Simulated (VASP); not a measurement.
# W16F in VASP: relaxation of the atoms with PBE

Aim: the relaxation of the atoms of W16F with PBE.

Everything below comes from runs of VASP 6.6.1. Logs are shortened: lines on timing, memory, paths and dates and some standing lists are left out, and cuts for length are marked.

### 1 The cell of the first run

The cell holds a slab with vacuum, 17 atoms: a = 6.367 Å, b = 6.367 Å, c = 20.143 Å, α = 90.00°, β = 90.00°, γ = 90.00°.

### 2 Relaxation of the atoms, PBE

INCAR

```
SYSTEM = W16F
ALGO = Normal
DIPOL = 0.5 0.5 0.328
EDIFF = 1E-6
EDIFFG = -0.025
ENCUT = 520
GGA = PE
IBRION = 2
IDIPOL = 3
ISIF = 2
ISMEAR = 0
KPAR = 4
LASPH = .TRUE.
LCHARG = .FALSE.
LDIPOL = .TRUE.
LREAL = Auto
LWAVE = .FALSE.
NELM = 60
NSW = 36
PREC = Accurate
SIGMA = 0.1
```

KPOINTS

```
k-points
0
G
  4 4 1
  0 0 0
```

POSCAR

```
W16F
1.0
    6.3673983413      0.0000000000      0.0000000000
    0.0000000000      6.3673983413      0.0000000000
    0.0000000000      0.0000000000     20.1425775532
W F
16 1
Selective dynamics
Direct
    0.2500000000      0.2500000000      0.1985843167  F F F
    0.2500000000      0.7500000000      0.1985843167  F F F
    0.7500000000      0.2500000000      0.1985843167  F F F
    0.7500000000      0.7500000000      0.1985843167  F F F
    0.0000000000      0.0000000000      0.2776134073  F F F
    0.0000000000      0.5000000000      0.2776134073  F F F
    0.5000000000      0.0000000000      0.2776134073  F F F
    0.5000000000      0.5000000000      0.2776134073  F F F
    0.2500000000      0.2500000000      0.3599451795  F F F
    0.2500000000      0.7500000000      0.3599451795  F F F
    0.7500000000      0.2500000000      0.3599451795  F F F
    0.7500000000      0.7500000000      0.3599451795  F F F
    0.0000000000      0.0000000000      0.4290700895  F F F
    0.0000000000      0.5000000000      0.4290700895  F F F
    0.5000000000      0.0000000000      0.4290700895  F F F
    0.5000000000      0.5000000000      0.4290700895  F F F
    0.0625000000      0.0625000000      0.5204165577  F F T
```

Potentials or basis: VASP PAW PBE potentials, release 64 (W_sv, F).

Run with:

```sh
cat potpaw_PBE.64/W_sv/POTCAR potpaw_PBE.64/F/POTCAR > POTCAR
mpirun -np 4 vasp_std > vasp.out
```

OUTCAR:

```text
SYSTEM = W16F
   EDIFF = 1E-6
   EDIFFG = -0.025
   ENCUT = 520
   GGA = PE
   IBRION = 2
   ISIF = 2
   ISMEAR = 0
   LASPH = .TRUE.
   LREAL = Auto
   NELM = 60
   NSW = 36
   PREC = Accurate

 ion  position               nearest neighbor table
   1  0.250  0.250  0.199-   5 2.76   6 2.76   7 2.76   8 2.76   2 3.18   3 3.18   2 3.18   3 3.18
                             9 3.25
   2  0.250  0.750  0.199-   5 2.76   6 2.76   7 2.76   8 2.76   1 3.18   4 3.18   1 3.18   4 3.18
                            10 3.25
   3  0.750  0.250  0.199-   5 2.76   6 2.76   7 2.76   8 2.76   1 3.18   4 3.18   4 3.18   1 3.18
                            11 3.25
   4  0.750  0.750  0.199-   5 2.76   6 2.76   7 2.76   8 2.76   2 3.18   3 3.18   3 3.18   2 3.18
                            12 3.25
   5  0.000  0.000  0.278-   1 2.76   2 2.76   3 2.76   4 2.76   9 2.80  10 2.80  11 2.80  12 2.80
                            13 3.05   7 3.18   6 3.18   6 3.18   7 3.18
   6  0.000  0.500  0.278-   1 2.76   2 2.76   3 2.76   4 2.76   9 2.80  10 2.80  11 2.80  12 2.80
                            14 3.05   8 3.18   5 3.18   5 3.18   8 3.18
   7  0.500  0.000  0.278-   1 2.76   2 2.76   3 2.76   4 2.76   9 2.80  10 2.80  11 2.80  12 2.80
                            15 3.05   8 3.18   5 3.18   8 3.18   5 3.18
   8  0.500  0.500  0.278-   1 2.76   2 2.76   3 2.76   4 2.76   9 2.80  10 2.80  11 2.80  12 2.80
                            16 3.05   7 3.18   6 3.18   7 3.18   6 3.18
   9  0.250  0.250  0.360-  13 2.65  14 2.65  15 2.65  16 2.65   5 2.80   6 2.80   7 2.80   8 2.80
                            10 3.18  11 3.18  10 3.18  11 3.18   1 3.25
  10  0.250  0.750  0.360-  13 2.65  14 2.65  15 2.65  16 2.65   5 2.80   6 2.80   7 2.80   8 2.80
                             9 3.18  12 3.18   9 3.18  12 3.18   2 3.25
  11  0.750  0.250  0.360-  13 2.65  14 2.65  15 2.65  16 2.65   5 2.80   6 2.80   7 2.80   8 2.80
                             9 3.18  12 3.18  12 3.18   9 3.18   3 3.25
  12  0.750  0.750  0.360-  13 2.65  14 2.65  15 2.65  16 2.65   5 2.80   6 2.80   7 2.80   8 2.80
                            10 3.18  11 3.18  11 3.18  10 3.18   4 3.25
  13  0.000  0.000  0.429-  17 1.92  10 2.65  11 2.65  12 2.65   9 2.65   5 3.05  15 3.18  14 3.18
                            14 3.18  15 3.18
  14  0.000  0.500  0.429-   9 2.65  10 2.65  11 2.65  12 2.65   6 3.05  13 3.18  16 3.18  13 3.18
                            16 3.18
  15  0.500  0.000  0.429-   9 2.65  10 2.65  11 2.65  12 2.65   7 3.05  13 3.18  16 3.18  16 3.18
                            13 3.18
  16  0.500  0.500  0.429-   9 2.65  10 2.65  11 2.65  12 2.65   8 3.05  14 3.18  15 3.18  15 3.18
                            14 3.18
  17  0.062  0.062  0.520-  13 1.92

  LATTYP: Found a simple tetragonal cell.
 ALAT       =     6.3673983413
 C/A-ratio  =     3.1633920910

  Lattice vectors:

 A1 = (   6.3673983413,   0.0000000000,   0.0000000000)
 A2 = (   0.0000000000,   6.3673983413,   0.0000000000)
 A3 = (   0.0000000000,   0.0000000000,  20.1425775532)

Analysis of symmetry for initial positions (statically):
=====================================================================
 Subroutine PRICEL returns:
[... 175 lines left out ...]
   LHFCALC =     F    Hartree Fock is set to
   AEXX    =    0.0000 exact exchange contribution
   IVDW    =     0    specifies the selected vdW correction
   LEPSILON=     F    determine dielectric tensor
   LRPA    =     F    only Hartree local field effects (RPA)
 conjugate gradient relaxation of ions
 non-spin polarized calculation
 Gauss-broadening in eV      SIGMA  =   0.10
  energy-cutoff  :      520.00
  volume of cell :      816.66
 maximum number of plane-waves:     22040
   NGX = 23   NGY = 23   NGZ = 75

 dipolmoment           0.000000      0.000000     -0.024376 electrons x Angstroem

--------------------------------------- Ionic step        1  -------------------------------------------

 number of electron     230.9999954 magnetization

 Free energy of the ion-electron system (eV)
  ---------------------------------------------------
  ext. energy  EPLUGINS =         0.00000000
  ---------------------------------------------------
  free energy    TOTEN  =      -192.15754974 eV

  energy without entropy =     -192.02508409  energy(sigma->0) =     -192.09131692

------------------------ aborting loop because EDIFF is reached ----------------------------------------

  FORCE on cell =-STRESS in cart. coord.  units (eV):
  Direction    XX          YY          ZZ          XY          YZ          ZX
  --------------------------------------------------------------------------------------
  -------------------------------------------------------------------------------------
  Total      -22.2770388    -22.2770388     -9.5720921      0.4262654      0.1165284      0.1165264
  in kB      -43.7047821    -43.7047821    -18.7792554      0.8362797      0.2286143      0.2286104
  external PRESSURE =     -35.3962732 kB  Pullay stress =       0.0000000 kB
[... 89 lines left out ...]
--------------------------------------- Ionic step        3  -------------------------------------------

 number of electron     230.9999958 magnetization

 dipolmoment           0.000000      0.000000      0.098482 electrons x Angstroem

 Free energy of the ion-electron system (eV)
  ---------------------------------------------------
  ext. energy  EPLUGINS =         0.00000000
  ---------------------------------------------------
  free energy    TOTEN  =      -192.16125297 eV

  energy without entropy =     -192.02789356  energy(sigma->0) =     -192.09457326

 E-fermi :   0.6448     XC(G=0):  -5.5020

 val. band max:        0.6408974440   @ k =  -0.2500   0.2500   0.0000
 cond. band min:       0.6481530619   @ k =   0.5000   0.5000   0.0000
 fundamental gap:      0.0072556180
 Fermi energy:         0.6448166055

 k-point     1 :       0.0000    0.0000    0.0000
  band No.  band energies     occupation
      1     -73.4099      2.00000
      2     -73.2286      2.00000
      3     -73.1691      2.00000
      4     -73.1668      2.00000
      5     -73.1598      2.00000
      6     -73.1547      2.00000
[... 899 lines left out ...]
    126       1.9339      0.00000
    127       1.9464      0.00000
 [bands above 127 left out]

------------------------ aborting loop because EDIFF is reached ----------------------------------------

 vacuum level on the upper side and lower side of the slab       (xc-potential included)         0.138        -0.333

  FORCE on cell =-STRESS in cart. coord.  units (eV):
  Direction    XX          YY          ZZ          XY          YZ          ZX
  --------------------------------------------------------------------------------------
  -------------------------------------------------------------------------------------
  Total      -22.3767908    -22.3767908    -10.2890608      0.3841909     -0.0155648     -0.0155666
  in kB      -43.9004832    -43.9004832    -20.1858589      0.7537348     -0.0305363     -0.0305397
  external PRESSURE =     -35.9956084 kB  Pullay stress =       0.0000000 kB
[... 32 lines left out ...]
  FREE ENERGIE OF THE ION-ELECTRON SYSTEM (eV)
  ---------------------------------------------------
  free  energy   TOTEN  =      -192.1612529656 eV

  energy  without entropy=     -192.0278935576  energy(sigma->0) =     -192.09457326

 reached required accuracy - stopping structural energy minimisation

 vacuum level on the upper side and lower side of the slab         5.188         4.694
```

CONTCAR:

```text
W16F
   1.00000000000000
     6.3673983413000004    0.0000000000000000    0.0000000000000000
     0.0000000000000000    6.3673983413000004    0.0000000000000000
     0.0000000000000000    0.0000000000000000   20.1425775531999989
  W               F
    16     1
Selective dynamics
Direct
     0.2500000000000000    0.2500000000000000    0.1985843166999999   F   F   F
     0.2500000000000000    0.7500000000000000    0.1985843166999999   F   F   F
     0.7500000000000000    0.2500000000000000    0.1985843166999999   F   F   F
     0.7500000000000000    0.7500000000000000    0.1985843166999999   F   F   F
     0.0000000000000000    0.0000000000000000    0.2776134073000023   F   F   F
     0.0000000000000000    0.5000000000000000    0.2776134073000023   F   F   F
[... 8 lines left out ...]
     0.5000000000000000    0.0000000000000000    0.4290700895000015   F   F   F
     0.5000000000000000    0.5000000000000000    0.4290700895000015   F   F   F
     0.0625000000000000    0.0625000000000000    0.5213974154641100   F   F   T

  0.00000000E+00  0.00000000E+00  0.00000000E+00
  0.00000000E+00  0.00000000E+00  0.00000000E+00
  0.00000000E+00  0.00000000E+00  0.00000000E+00
  0.00000000E+00  0.00000000E+00  0.00000000E+00
  0.00000000E+00  0.00000000E+00  0.00000000E+00
  0.00000000E+00  0.00000000E+00  0.00000000E+00
[... 9 lines left out ...]
  0.00000000E+00  0.00000000E+00  0.00000000E+00
  0.00000000E+00  0.00000000E+00  0.00000000E+00
```

Wall time 14 min (4 MPI ranks of Intel Xeon 6975P-C (Granite Rapids), shared host); peak memory 1.1 GiB.

What came out:

```yaml
Free_energy: -192.1613 eV
Energy_gained_by_relaxing: 0.2 meV/atom
Ionic_steps: 3
Band_gap_on_the_k_mesh: zero (an odd number of electrons rules out a gap without spin polarisation)
```

The path:
```csv
step,energy change (eV),largest force on free atoms (eV/Å),pressure (GPa)
1,0.0000,0.3812,-3.54
2,-0.0037,0.0251,-3.60
3,-0.0037,0.0014,-3.60
```

Final structure:
```
W F
1.0
     6.36740    0.00000    0.00000
     0.00000    6.36740    0.00000
     0.00000    0.00000   20.14258
W F
16 1
Cartesian
  1.5919 1.5919 4.0000
  1.5919 4.7755 4.0000
  4.7755 1.5919 4.0000
  4.7755 4.7755 4.0000
  0.0000 0.0000 5.5918
  0.0000 3.1837 5.5918
  3.1837 0.0000 5.5918
  3.1837 3.1837 5.5918
  1.5919 1.5919 7.2502
  1.5919 4.7755 7.2502
  4.7755 1.5919 7.2502
  4.7755 4.7755 7.2502
  0.0000 0.0000 8.6426
  0.0000 3.1837 8.6426
  3.1837 0.0000 8.6426
  3.1837 3.1837 8.6426
  0.3980 0.3980 10.5023
```

Caveat: spin-orbit coupling is left out, which moves the levels of the heavy elements.
